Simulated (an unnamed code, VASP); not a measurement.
## Re in VASP and in the unnamed code

Contents of INCAR:

```
PREC = Accurate ; ENCUT = 520
EDIFF = 1E-7 ; ISMEAR = 0
SIGMA = 0.15 ; LREAL = F
LASPH = T ; NELM = 60
ALGO = Fast ; ISIF = 2
LWAVE = F ; LCHARG = F
GGA = PE ; NBANDS = 14
```

The input KPOINTS:

```
regular mesh
0
Gamma
  18 18 10
```

Contents of POSCAR:

```
Re
1.0
    2.7748241524      0.0000000000     -0.3052306568
   -1.3874120762      2.4030682070     -0.0236497246
   -0.4932646191     -0.3289178165      4.4842238099
Re
2
Direct
    0.3333333333      0.6666666667      0.2500000000
    0.6666666667      0.3333333333      0.7500000000
```

Input for the unnamed code:

```yaml
crystal:
  lattice:
    - [2.7748241524, 0.0, -0.3052306568]
    - [-1.3874120762, 2.403068207, -0.0236497246]
    - [-0.4932646191, -0.3289178165, 4.4842238099]
  atoms:
    - { symbol: Re, position: [0.3333333333, 0.6666666667, 0.25] }
    - { symbol: Re, position: [0.6666666667, 0.3333333333, 0.75] }
basis:
  ecutwfc: 420
kpoints:
  mp_grid: { grid: [18, 18, 10] }
hamiltonian:
  xc: pbe
  pseudopotentials: { kind: paw }
scf:
  occupations: { method: gaussian, width: 0.15 }
output:
  forces: true
  stress: true
  eigenvalues: true
```

Change from the starting cell: engineering shear strain xz -0.2200, engineering shear strain yz -0.1467.

Alike in both runs: task single point; functional PBE; k mesh 18 × 18 × 10; occupations gaussian, width 0.15 eV; no spin polarisation.

|  | VASP | unnamed code |
| --- | --- | --- |
| version | VASP 6.6.1 | unnamed code |
| potentials or method | VASP PAW PBE potentials, release 64 (Re) | scalar-relativistic, plane waves, PAW |
| plane-wave cutoff (eV) | 520 | 420 |
| valence electrons in the cell | 14 | 30 |

VASP gave:

| Property | Result |
| --- | --- |
| gap on the k mesh at the Fermi level (eV) | none |
| pressure (GPa) | 18.4 |
| traceless stress, the component that is largest in VASP (GPa) | 23.96 |
| rms of the force components (eV/Å) | 0.678 |

Question: Estimate the unnamed code's values.

Answer: gap on the k mesh at the Fermi level (eV): none; pressure (GPa): 19.0; traceless stress, the component that is largest in VASP (GPa): 24.92; rms of the force components (eV/Å): 0.732.

Atom by atom the forces differ by 0.064 eV/Å (rms over components). A gap of «none» marks a metal or a gap that the smearing closes. The functional is the same, so the differences come from potentials, cutoffs and numerics. VASP's potentials hold 14 valence electrons a cell and the unnamed code's 30, so a difference there can come from the potentials and not from the codes.

Neither program's run includes spin-orbit coupling.

Run times:

|  | VASP | unnamed code |
| --- | --- | --- |
| wall time | not given | 65 s |
| run on | 1 core | 1 thread |
| processor | Intel Xeon 8259CL | Arm Neoverse N1 |
| launch command | `mpirun -np 1 vasp_std > vasp.out` | `dft run input.yaml --threads 1 --pin off --max-ram 2048MiB --backend cpu --events-out ev --progress --plain --runs-dir out` |

Each run was timed once on a shared host, so it is rough. A time includes anything else that the run computed. The unnamed code was a development build.
